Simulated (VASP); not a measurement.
Set up this calculation in VASP 6.6.1, as the native input.

| Item | Value |
| --- | --- |
| Task | single point |
| Functional | PBEsol |
| Potentials or basis | VASP PAW PBE potentials, release 64 (Ti_sv, O) |
| Cutoff | 600 eV |
| k mesh | 12 × 12 × 6 |
| Occupations | gaussian, width 0.15 eV |
| Spin | no spin polarisation |
| Dipole correction | no |
| Further INCAR settings | ALGO = Normal; EDIFF = 1e-06; NBANDS = 26 |

The structure of TiO lies in POSCAR:

```
TiO
1.0
    2.8191469693      0.0000106910     -0.0000005386
   -1.4095642260      2.4414394099      0.0000001132
   -0.0000010426     -0.0000003490      5.4541253882
Ti O
2 2
Direct
    0.3333246618      0.6666636758      0.2500003937
    0.6666715502      0.3333351670      0.7499993949
    0.0000029184     -0.0000005916     -0.0000001953
    0.0000008697      0.0000017489      0.5000004065
```

One way to write it, as run:

INCAR

```
ALGO     = Normal         # electronic algorithm
EDIFF    = 1E-6           # SCF threshold, eV
ENCUT    = 600            # plane-wave cutoff, eV
GGA      = PS             # functional
GGA_COMPAT= False        
ISIF     = 2              # what is computed and relaxed
ISMEAR   = 0              # smearing method
LASPH    = True           # aspherical terms in the spheres
LCHARG   = False          # write CHGCAR
LREAL    = False          # projectors in reciprocal space
LWAVE    = False          # write WAVECAR
NBANDS   = 26             # bands
NELM     = 120            # most SCF steps
PREC     = Accurate       # precision mode
SIGMA    = 0.15           # smearing width, eV
```

KPOINTS

```
k-points
0
Gamma
  12 12 6
```

Potentials or basis: VASP PAW PBE potentials, release 64 (Ti_sv, O).

Launch:

```bash
$ cat potpaw_PBE.64/Ti_sv/POTCAR potpaw_PBE.64/O/POTCAR > POTCAR
$ mpirun -np 1 vasp_std > vasp.out
```

Results of the run:

```json
{"Pressure": "0.6 GPa", "Band gap on the k mesh": "zero (bands 18 and 19 overlap by 0.30 eV)"}
```

Caveat: the PAW data sets were made with another functional, which shifts forces and pressure a little; semilocal functionals often make such compounds metallic where correlation or magnetic order opens a gap, which also shifts bond lengths.

It took 4.9 min on 1 thread of Oxide Virtual Turin-like Processor, with other jobs on the host, peak memory 0.26 GiB.
